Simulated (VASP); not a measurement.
# Na2Hf2Cd (P6/mmm) in VASP: single point with PBE

Aim: the single point of Na2Hf2Cd with PBE.

All numbers are computed with VASP 6.6.1; they aren't measurements. Logs are shortened: lines on timing, memory, paths and dates and some standing lists are left out, and cuts for length are marked.

## Step 1: The cell of the first run

Symmetry: P6/mmm, No. 191, hexagonal system. Conventional cell: a = 4.929 Å, b = 4.929 Å, c = 10.818 Å, α = 90.00°, β = 90.00°, γ = 120.00°. Na (site symmetry 6mm) has 1 Cd at 3.33 Å and 6 Hf at 3.52 Å and 1 Na at 4.16 Å within 4.4 Å. Within 3.7 Å of Hf (site symmetry -6m2) lie 3 Hf at 2.85 Å and 6 Na at 3.52 Å. Cd (site symmetry 6/mmm) has 2 Na at 3.33 Å within 4.4 Å.

The cell was generated, and may not be a known phase.

## Step 2: Single point, PBE

The input, INCAR:

```
ALGO = Normal
EDIFF = 1E-6
ENCUT = 500
GGA = PE
GGA_COMPAT = False
ISIF = 2
ISMEAR = 0
LASPH = True
LCHARG = True
LELF = True
LREAL = False
LVHAR = True
LWAVE = False
NBANDS = 31
NELM = 120
PREC = Accurate
SIGMA = 0.2
```

The input, KPOINTS:

```
k-points
0
Gamma
  5 5 2
```

The input, POSCAR:

```
Na2Hf2Cd
1.0
    4.9292110539      0.0000000038      0.0000000000
   -2.4646055303      4.2688219914      0.0000000000
    0.0000000000      0.0000000000     10.8179226379
Na Hf Cd
2 2 1
Direct
    0.0000000000      0.0000000000      0.6922696583
    0.0000000000      0.0000000000      0.3077303417
    0.3333333333      0.6666666667      0.5000000000
    0.6666666667      0.3333333333      0.5000000000
    0.0000000000      0.0000000000      0.0000000000
```

Potentials or basis: VASP PAW PBE potentials, release 64 (Na_pv, Hf_pv, Cd).

Launch:

```
cat potpaw_PBE.64/Na_pv/POTCAR potpaw_PBE.64/Hf_pv/POTCAR potpaw_PBE.64/Cd/POTCAR > POTCAR
mpirun -np 1 vasp_std > vasp.out
```

OUTCAR:

```text
EDIFF = 1E-6
   ENCUT = 500
   GGA = PE
   ISIF = 2
   ISMEAR = 0
   LASPH = True
   LREAL = False
   NELM = 120
   PREC = Accurate

 ion  position               nearest neighbor table
   1  0.000  0.000  0.692-
   2  0.000  0.000  0.308-
   3  0.333  0.667  0.500-   4 2.85   4 2.85   4 2.85
   4  0.667  0.333  0.500-   3 2.85   3 2.85   3 2.85
   5  0.000  0.000  0.000-

  LATTYP: Found a hexagonal cell.
 ALAT       =     4.9292110539
 C/A-ratio  =     2.1946560047

  Lattice vectors:

 A1 = (   4.9292110539,   0.0000000038,   0.0000000000)
 A2 = (  -2.4646055303,   4.2688219914,   0.0000000000)
 A3 = (   0.0000000000,   0.0000000000,  10.8179226379)

Analysis of symmetry for initial positions (statically):
=====================================================================
 Subroutine PRICEL returns:
 Original cell was already a primitive cell.

 Routine SETGRP: Setting up the symmetry group for a
 hexagonal supercell.

 Subroutine GETGRP returns: Found 24 space group operations
 (whereof 24 operations were pure point group operations)
 out of a pool of 24 trial point group operations.

The static configuration has the point symmetry D_6h.

Analysis of symmetry for dynamics (positions and initial velocities):
=====================================================================
 Subroutine PRICEL returns:
 Original cell was already a primitive cell.

 Routine SETGRP: Setting up the symmetry group for a
 hexagonal supercell.

 Subroutine GETGRP returns: Found 24 space group operations
 (whereof 24 operations were pure point group operations)
 out of a pool of 24 trial point group operations.

The dynamic configuration has the point symmetry D_6h.

 Subroutine INISYM returns: Found 24 space group operations
 (whereof 24 operations are pure point group operations),
 and found     1 'primitive' translations

----------------------------------------------------------------------------------------

                                     Primitive cell

  volume of cell :     227.6299

  direct lattice vectors                    reciprocal lattice vectors
     4.929211054  0.000000004  0.000000000     0.202872222  0.117128332  0.000000000
    -2.464605530  4.268821991  0.000000000    -0.000000000  0.234256664  0.000000000
     0.000000000  0.000000000 10.817922638     0.000000000  0.000000000  0.092439189

  length of vectors
     4.929211054  4.929211054 10.817922638     0.234256664  0.234256664  0.092439189

  position of ions in fractional coordinates (direct lattice)
     0.000000000  0.000000000  0.692269658
     0.000000000  0.000000000  0.307730342
     0.333333333  0.666666667  0.500000000
     0.666666667  0.333333333  0.500000000
     0.000000000  0.000000000  0.000000000

  ion indices of the primitive-cell ions
   primitive index   ion index
                 1           1
                 2           2
                 3           3
                 4           4
                 5           5

----------------------------------------------------------------------------------------

 KPOINTS: k-points

Automatic generation of k-mesh.
 Grid dimensions read from file:
 generate k-points for:    5    5    2

 Generating k-lattice:

  Cartesian coordinates                     Fractional coordinates (reciprocal lattice)
     0.040574444  0.023425666  0.000000000     0.200000000  0.000000000  0.000000000
    -0.000000000  0.046851333  0.000000000     0.000000000  0.200000000  0.000000000
     0.000000000  0.000000000  0.046219595     0.000000000  0.000000000  0.500000000

  Length of vectors
     0.046851333  0.046851333  0.046219595

  Shift w.r.t. Gamma in fractional coordinates (k-lattice)
     0.000000000  0.000000000  0.000000000

 Subroutine IBZKPT returns following result:
 ===========================================

 Found     10 irreducible k-points:

 Following reciprocal coordinates:
            Coordinates               Weight
  0.000000  0.000000  0.000000      1.000000
  0.200000  0.000000  0.000000      6.000000
  0.400000  0.000000  0.000000      6.000000
  0.200000  0.200000  0.000000      6.000000
  0.400000  0.200000  0.000000      6.000000
  0.000000  0.000000  0.500000      1.000000
  0.200000  0.000000  0.500000      6.000000
  0.400000  0.000000  0.500000      6.000000
  0.200000  0.200000  0.500000      6.000000
  0.400000  0.200000  0.500000      6.000000
   k-points           NKPTS =     10   k-points in BZ     NKDIM =     10   number of bands    NBANDS=     31
   number of dos      NEDOS =    301   number of ions     NIONS =      5
   total plane-waves  NPLWV = 103680
   dimension x,y,z NGX =    36 NGY =   36 NGZ =   80
   dimension x,y,z NGXF=    72 NGYF=   72 NGZF=  160
   ions per type =               2   2   1
   NGX,Y,Z   is equivalent  to a cutoff of  12.14, 12.14, 12.29 a.u.
   NGXF,Y,Z  is equivalent  to a cutoff of  24.28, 24.28, 24.59 a.u.
 SYSTEM =  unknown system
   PREC   = accura    normal or accurate (medium, high low for compatibility)
   ISTART =      0    job   : 0-new  1-cont  2-samecut
   ICHARG =      2    charge: 1-file 2-atom 10-const
   ISPIN  =      1    spin polarized calculation?
   LNONCOLLINEAR =      F non collinear calculations
   LSORBIT =      F    spin-orbit coupling
   LASPH  =      T    aspherical Exc in radial PAW
   ENCUT  =  500.0 eV  36.75 Ry    6.06 a.u.   8.99  8.99 19.72*2*pi/ulx,y,z
   NELM   =    120;   NELMIN=  2; NELMDL= -5     # of ELM steps
   EDIFF  = 0.1E-05   stopping-criterion for ELM
   LREAL  =      F    real-space projection
   EDIFFG = 0.1E-04   stopping-criterion for IOM
   NSW    =      0    number of steps for IOM
   IBRION =     -1    ionic relax: 0-MD 1-quasi-New 2-CG
   NFREE  =      0    steps in history (QN), initial steepest desc. (CG)
   ISIF   =      2    stress and relaxation
   ISYM   =      2    0-nonsym 1-usesym 2-fastsym
   POTIM  = 0.5000    time-step for ionic-motion
   TEBEG  =    0.0;   TEEND  =   0.0 temperature during run
   PSTRESS=    0.0 pullay stress
   NELECT =      46.0000    total number of electrons
   NUPDOWN=      -1.0000    fix difference up-down
   EMIN   =  10.00;   EMAX   =-10.00  energy-range for DOS
   EFERMI =   0.00;   METHOD = LEGACY
   ISMEAR =     0;   SIGMA  =   0.20  broadening in eV -4-tet -1-fermi 0-gaus
   EFERMI_NEDOS =   21; number of points for ismear=-14 and -15
   IALGO  =     38    algorithm
   IMIX   =      4    mixing-type and parameters
     AMIX     =   0.40;   BMIX     =  1.00
     AMIX_MAG =   1.60;   BMIX_MAG =  1.00
  volume/ion in A,a.u.               =      45.53       307.22
  Fermi-wavevector in a.u.,A,eV,Ry     =   0.960692  1.815445 12.557222  0.922930
  Thomas-Fermi vector in A             =   2.089999
   LORBIT       =      0    0 simple, 1 ext, 2 COOP (PROOUT), +10 PAW based schemes
   GGA     = PE    functional components
   LHFCALC =     F    Hartree Fock is set to
   AEXX    =    0.0000 exact exchange contribution
   IVDW    =     0    specifies the selected vdW correction
   LEPSILON=     F    determine dielectric tensor
   LRPA    =     F    only Hartree local field effects (RPA)
 non-spin polarized calculation
 Gauss-broadening in eV      SIGMA  =   0.20
  energy-cutoff  :      500.00
  volume of cell :      227.63
 maximum number of plane-waves:      5817
 NGX is ok and might be reduce to    36

 number of electron      45.9999986 magnetization

 Free energy of the ion-electron system (eV)
  ---------------------------------------------------
  ext. energy  EPLUGINS =         0.00000000
  ---------------------------------------------------
  free energy    TOTEN  =       -17.35090252 eV

  energy without entropy =      -17.12463239  energy(sigma->0) =      -17.23776746

 E-fermi :  -0.0021     XC(G=0):  -6.7737

 val. band max:       -0.0075927709   @ k =   0.2000   0.0000   0.0000
 cond. band min:       0.0308956978   @ k =   0.2000   0.2000   0.5000
 fundamental gap:      0.0384884687
 Fermi energy:        -0.0020930201

 k-point     1 :       0.0000    0.0000    0.0000
  band No.  band energies     occupation
      1     -31.1219      2.00000
      2     -31.1219      2.00000
      3     -31.0218      2.00000
      4     -30.8362      2.00000
      5     -30.4063      2.00000
      6     -30.4063      2.00000
[... 23 lines left out ...]
     30       2.7965      0.00000
     31       2.7965      0.00000

 k-point     2 :       0.2000    0.0000    0.0000
  band No.  band energies     occupation
      1     -31.1431      2.00000
      2     -31.0743      2.00000
      3     -31.0064      2.00000
      4     -30.8518      2.00000
      5     -30.4579      2.00000
      6     -30.3827      2.00000
[... 23 lines left out ...]
     30       2.5139      0.00000
     31       3.2112      0.00000

 k-point     3 :       0.4000    0.0000    0.0000
  band No.  band energies     occupation
      1     -31.1748      2.00000
      2     -30.9736      2.00000
      3     -30.9704      2.00000
      4     -30.8882      2.00000
      5     -30.5650      2.00000
      6     -30.3471      2.00000
[... 23 lines left out ...]
     30       2.4119      0.00000
     31       3.2929      0.00000

 k-point     4 :       0.2000    0.2000    0.0000
  band No.  band energies     occupation
      1     -31.1786      2.00000
      2     -30.9794      2.00000
      3     -30.9784      2.00000
      4     -30.8792      2.00000
      5     -30.5591      2.00000
      6     -30.3440      2.00000
[... 159 lines left out ...]
     30       2.4618      0.00000
     31       3.2296      0.00000

 k-point     9 :       0.2000    0.2000    0.5000
  band No.  band energies     occupation
      1     -31.1786      2.00000
      2     -30.9794      2.00000
      3     -30.9784      2.00000
      4     -30.8792      2.00000
      5     -30.5591      2.00000
      6     -30.3440      2.00000
[... 23 lines left out ...]
     30       2.3058      0.00000
     31       2.5489      0.00000

 k-point    10 :       0.4000    0.2000    0.5000
  band No.  band energies     occupation
      1     -31.2014      2.00000
      2     -30.9486      2.00000
      3     -30.9103      2.00000
      4     -30.8722      2.00000
      5     -30.6687      2.00000
      6     -30.3190      2.00000
[... 23 lines left out ...]
     30       1.9719      0.00000
     31       2.5951      0.00000

------------------------ aborting loop because EDIFF is reached ----------------------------------------

  FORCE on cell =-STRESS in cart. coord.  units (eV):
  Direction    XX          YY          ZZ          XY          YZ          ZX
  --------------------------------------------------------------------------------------
  -------------------------------------------------------------------------------------
  Total       -0.1700124     -0.1700124      0.4231085      0.0000000     -0.0000000     -0.0000000
  in kB       -1.1966356     -1.1966356      2.9780573      0.0000000     -0.0000000     -0.0000000
  external PRESSURE =       0.1949287 kB  Pullay stress =       0.0000000 kB

 VOLUME and BASIS-vectors are now :
 -----------------------------------------------------------------------------
  energy-cutoff  :      500.00
  volume of cell :      227.63
      direct lattice vectors                 reciprocal lattice vectors
     4.929211054  0.000000004  0.000000000     0.202872222  0.117128332  0.000000000
    -2.464605530  4.268821991  0.000000000    -0.000000000  0.234256664  0.000000000
     0.000000000  0.000000000 10.817922638     0.000000000  0.000000000  0.092439189

 POSITION                                       TOTAL-FORCE (eV/Angst)
 -----------------------------------------------------------------------------------
      0.00000      0.00000      7.48892         0.000000      0.000000     -0.011565
      0.00000      0.00000      3.32900         0.000000     -0.000000      0.011565
     -0.00000      2.84588      5.40896         0.000000     -0.000000      0.000000
      2.46461      1.42294      5.40896        -0.000000      0.000000      0.000000
      0.00000      0.00000      0.00000        -0.000000     -0.000000      0.000000
 -----------------------------------------------------------------------------------
    total drift:                               -0.000000      0.000000     -0.000000

  FREE ENERGIE OF THE ION-ELECTRON SYSTEM (eV)
  ---------------------------------------------------
  free  energy   TOTEN  =       -17.3509025242 eV

  energy  without entropy=      -17.1246323933  energy(sigma->0) =      -17.23776746
```

Wall time 84 s (1 thread of Intel Xeon 8481C, shared host); peak memory 0.34 GiB.

Results:

* Free energy: -17.3509 eV
* Pressure: 0.0 GPa
* Largest force: 0.012 eV/Å
* Band gap on the k mesh: zero (bands 23 and 24 overlap by 0.27 eV)

Forces in eV/Å, atoms in the order of the input:
```
Na   0.000  0.000 -0.012
Na   0.000  0.000  0.012
Hf   0.000  0.000  0.000
Hf   0.000  0.000  0.000
Cd   0.000  0.000  0.000
```

Levels at points of the mesh, in eV from the Fermi level:
| k point | band 20 | band 21 | band 22 | band 23 | band 24 | band 25 | band 26 | band 27 |
| --- | --- | --- | --- | --- | --- | --- | --- | --- |
| (0.00, 0.00, 0.00) | -1.21 | -0.33 | 0.23 | 0.23 | 0.44 | 0.44 | 1.14 | 1.14 |
| (0.00, 0.00, 0.50) | -0.79 | -0.54 | 0.23 | 0.23 | 0.44 | 0.44 | 1.08 | 1.14 |

Caveat: spin-orbit coupling is left out, which moves the levels of the heavy elements.

The gap in the log of VASP goes by the Fermi energy; the results here count the filled bands.